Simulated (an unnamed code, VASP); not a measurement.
# Ge: VASP beside the unnamed code

File POSCAR:

```
Ge
1.0
    0.0000000000      2.8289100000      2.8289100000
    2.8289100000      0.0000000000      2.8289100000
    2.8289100000      2.8289100000      0.0000000000
Ge
2
Direct
    0.2500000000      0.2500000000      0.2500000000
    0.0000000000      0.0000000000      0.0000000000
```

File INCAR.step1:

```
SYSTEM = Ge
  PREC = Accurate
  ENCUT = 520
  EDIFF = 1E-5
  ISMEAR = 1
  SIGMA = 0.025
  LREAL = .False.
  LASPH = .True.
  NELM = 150
  ALGO = Normal
  ISIF = 2
  LWAVE = .True.
  LCHARG = .False.
  ISPIN = 2
  MAGMOM = 0.5 -0.5
  LORBIT = 11
  GGA = PE
  NBANDS = 25
```

File INCAR.step2:

```
SYSTEM = Ge
  PREC = Accurate
  ENCUT = 520
  EDIFF = 1E-7
  ISMEAR = 1
  SIGMA = 0.025
  LREAL = .False.
  LASPH = .True.
  NELM = 150
  ALGO = Normal
  ISIF = 2
  LWAVE = .False.
  LCHARG = .False.
  ISPIN = 2
  MAGMOM = 0.5 -0.5
  LORBIT = 11
  GGA = PE
  LHFCALC = .True.
  AEXX = 0.25
  HFSCREEN = 0.3
  PRECFOCK = Normal
  ISTART = 1
  NBANDS = 25
```

File KPOINTS:

```
Automatic mesh
0
Gamma
  4 4 4
  0 0 0
```

Contents of input.yaml:

```yaml
crystal:
  lattice:
    - [0.0, 2.82891, 2.82891]
    - [2.82891, 0.0, 2.82891]
    - [2.82891, 2.82891, 0.0]
  atoms:
    - { symbol: Ge, position: [0.25, 0.25, 0.25], spin: 0.5 }
    - { symbol: Ge, position: [0.0, 0.0, 0.0], spin: -0.5 }
hamiltonian:
  xc: { exchange: pbe, correlation: pbe, exx: { coeff: 0.25, omega: 0.3 } }
  pseudopotentials: { kind: paw }
magnetization:
  spin_polarized: true
kpoints:
  mp_grid: { grid: [4, 4, 4] }
scf:
  occupations: { method: cold, width: 0.025 }
output:
  forces: true
  stress: true
  eigenvalues: true
```

Alike in both runs: task single point; functional PBE-based screened hybrid with a share of 0.25 of exact exchange and HFSCREEN = 0.3; k mesh 4 × 4 × 4; collinear spin.

|  | VASP | unnamed code |
| --- | --- | --- |
| version | VASP 6.6.1 | unnamed code |
| potentials or method | VASP PAW PBE potentials, release 64 (Ge_d) | unnamed-code PAW |
| plane-wave cutoff (eV) | 520 | 420 |
| occupations | methfessel-paxton of order 1, width 0.025 eV | cold, width 0.025 eV |
| valence electrons in the cell | 28 | 28 |

```tsv
	VASP	unnamed code	unnamed code less VASP
gap on the k mesh at the Fermi level (eV)	0.72	0.71	-0.007
least direct gap on the mesh (eV)	0.79	0.78	-0.014
pressure (GPa)	1.5	1.5	+0.08
net moment per atom (μB)	0.00	0.00	0.000
```

VASP's potentials were made for PBE, not for PBE-based screened hybrid.

The k mesh is coarse, so the values compare programs but aren't converged.

How long it took:

|  | VASP | unnamed code |
| --- | --- | --- |
| wall time | not given | 16 s |
| run on | 1 core | 2 threads |
| processor | Intel Xeon Platinum 8559C (Emerald Rapids) | Arm Neoverse V1 |
| launch command | `mpirun -np 1 vasp_std > vasp.out` | `dft run input.yaml --threads 2 --pin off --max-ram 5120MiB --backend cpu --events-out ev --progress --plain --runs-dir out` |

Each run was timed once on a shared host, so it is rough. A time includes anything else that the run computed. The unnamed code was a development build. These times show the scale of the cost.
